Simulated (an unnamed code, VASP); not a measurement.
**Al2H in VASP and in the unnamed code**

INCAR

```
ALGO = Normal ; EDIFF = 1E-6
EDIFFG = -0.01 ; ENCUT = 600
GGA = PE ; IBRION = 2
ISIF = 3 ; ISMEAR = 0
LASPH = True ; LCHARG = False
LREAL = False ; LWAVE = False
NELM = 80 ; NSW = 100
PREC = Accurate ; SIGMA = 0.1
```

The input KPOINTS:

```
k-points
0
Gamma
  12 12 18
```

The input POSCAR:

```
Al2H
1.0
    4.2777773800      0.0000000000      0.0000000000
   -2.1388886900      3.7046638800      0.0000000000
    0.0000000000      0.0000000000      2.6170914400
Al H
2 1
Direct
    0.0000000000      0.0000000000      0.5000000000
    0.3333333300      0.6666666700      0.0000000000
    0.6666666700      0.3333333300      0.5000000000
```

Input for the unnamed code:

```yaml
crystal:
  lattice:
    - [4.27777738, 0.0, 0.0]
    - [-2.13888869, 3.70466388, 0.0]
    - [0.0, 0.0, 2.61709144]
  atoms:
    - { symbol: Al, position: [0.0, 0.0, 0.5] }
    - { symbol: Al, position: [0.33333333, 0.66666667, 0.0] }
    - { symbol: H, position: [0.66666667, 0.33333333, 0.5] }
basis:
  ecutwfc: 420
kpoints:
  mp_grid: { grid: [12, 12, 18] }
hamiltonian:
  xc: pbe
scf:
  occupations: { method: gaussian, width: 0.1 }
output:
  forces: true
  stress: true
  eigenvalues: true
  write_density: true
  write_potential: true
  elf: true
  volumetric_format: npy
relax:
  adjacent_minimum: "off"
  f_tol: 0.01
  max_steps: 80
  cell: { stress_tol: 0.05 }
```

Change from the starting cell: species swapped into the In2Bi type (P-6m2, No. 187).

Alike in both runs: task relaxation of cell and atoms; functional PBE; k mesh 12 × 12 × 18; occupations gaussian, width 0.1 eV; no spin polarisation.

|  | VASP | unnamed code |
| --- | --- | --- |
| version | VASP 6.6.1 | unnamed code |
| potentials or method | VASP PAW PBE potentials, release 64 (Al, H) | scalar-relativistic, plane waves, PAW |
| plane-wave cutoff (eV) | 600 | 420 |
| valence electrons in the cell | 7 | 7 |

The unnamed code gave:

```
gap on the k mesh at the Fermi level, each at its own relaxed structure (eV)  : none
relaxed volume (Å³/atom)                                                      : 13.39
relaxed length of the cell vector where the two differ most in proportion (Å) : 4.123
```

Problem. Which values does VASP return?

Solution. gap on the k mesh at the Fermi level, each at its own relaxed structure (eV): none; relaxed volume (Å³/atom): 13.38; relaxed length of the cell vector where the two differ most in proportion (Å): 4.123.

A gap of «none» marks a metal or a gap that the smearing closes.

Run times:

- unnamed code: 68 s of wall time on 1 thread of an Intel Xeon at 2.7 GHz, started by `dft run input.yaml --threads 1 --pin off --max-ram 2560MiB --backend cpu --events-out ev --progress --plain --runs-dir out`.

Each time is that of a single run on a shared host, so it is rough. The unnamed code's time covers its whole relaxation, of 8 steps. The unnamed code was a development build.
